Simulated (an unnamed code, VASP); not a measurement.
**Rh: VASP beside the unnamed code**

The input INCAR:

```
SYSTEM = Rh
ALGO = Normal
EDIFF = 1E-6
ENCUT = 500
GGA = PE
GGA_COMPAT = .False.
ISIF = 2
ISMEAR = 0
LASPH = .True.
LCHARG = .False.
LREAL = .False.
LWAVE = .False.
NBANDS = 22
NELM = 120
PREC = Accurate
SIGMA = 0.15
```

The input KPOINTS:

```
k-points
0
Gamma
  21 21 12
  0 0 0
```

Contents of POSCAR:

```
Rh
1.0
    2.8297519717      0.0000000000      0.0000000000
   -1.4148759859      2.4506370939      0.0000000000
    0.0000000000      0.0000000000      4.5539132325
Rh
2
Direct
    0.6666666667      0.3333333333      0.7500000000
    0.3333333333      0.6666666667      0.2500000000
```

Input for the unnamed code:

```yaml
crystal:
  lattice:
    - [2.8297519717, 0.0, 0.0]
    - [-1.4148759859, 2.4506370939, 0.0]
    - [0.0, 0.0, 4.5539132325]
  atoms:
    - { symbol: Rh, position: [0.6666666667, 0.3333333333, 0.75] }
    - { symbol: Rh, position: [0.3333333333, 0.6666666667, 0.25] }
basis:
  ecutwfc: 420
kpoints:
  mp_grid: { grid: [21, 21, 12] }
hamiltonian:
  xc: pbe
  pseudopotentials: { kind: paw, paw: { folder: soft_1 } }
scf:
  occupations: { method: gaussian, width: 0.15 }
  lower_state_search: "off"
output:
  forces: true
  stress: true
  eigenvalues: true
```

Alike in both runs: task single point; functional PBE; k mesh 21 × 21 × 12; occupations gaussian, width 0.15 eV; no spin polarisation.

|  | VASP | unnamed code |
| --- | --- | --- |
| version | VASP 6.6.1 | unnamed code |
| potentials or method | VASP PAW PBE potentials, release 64 (Rh_pv) | scalar-relativistic, plane waves, PAW |
| plane-wave cutoff (eV) | 500 | 420 |
| valence electrons in the cell | 30 | 34 |

```csv
,VASP,unnamed code,unnamed code less VASP
gap on the k mesh at the Fermi level (eV),none,none,-
pressure (GPa),-21.3,-21.3,-0.05
"traceless stress, the component that is largest in VASP (GPa)",-0.24,-0.26,-0.018
```

A gap of «none» marks a metal or a gap that the smearing closes. VASP's potentials hold 30 valence electrons a cell and the unnamed code's 34, so a difference there can come from the potentials and not from the codes.

Cost of the runs:

- unnamed code: 11 s of wall time on 2 threads of an Arm Neoverse N1, started by `dft run input.yaml --threads 2 --pin off --max-ram 4096MiB --backend cpu --events-out ev --progress --plain --runs-dir out`.

Each time is that of a single run on a shared host, so it is rough. A run may also have computed things that aren't shown. The unnamed code was a development build.
